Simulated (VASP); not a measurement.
Te: single point with PBEsol

Crystal: Te.

```
Te
1.0
     2.74112    0.00000    0.00000
     0.00000    2.74112    0.00000
     0.00000    0.00000    2.74112
Te
1
Cartesian
  0.0000 0.0000 0.0000
```

This isn't the form of Te at room conditions, which is trigonal, of chains.

```
Program             : VASP 6.6.1
Task                : single point
Functional          : PBEsol
Potentials or basis : VASP PAW PBE potentials, release 64 (Te)
Cutoff              : 520 eV
k mesh              : 15 × 15 × 15
Occupations         : fermi-dirac, width 0.05 eV
Spin                : no spin polarisation
```

- Pressure: 60.9 GPa
- Band gap on the k mesh: zero (bands 3 and 4 overlap by 8.85 eV)

Levels at points of the mesh, in eV from the Fermi level:
```tsv
k point	band 1	band 2	band 3	band 4	band 5	band 6	band 7	band 8
(0.00, 0.00, 0.00)	-18.32	1.64	1.64	1.64	5.54	5.54	8.54	19.63
```

It took 7 s on 1 thread of AMD EPYC 9R45 96-Core Processor (Zen 5), on a shared host, peak memory 0.11 GiB.

Caveat: the cell stands under pressure; the PAW data sets were made with another functional, which shifts forces and pressure a little; spin-orbit coupling is left out, which moves the levels of the heavy elements.
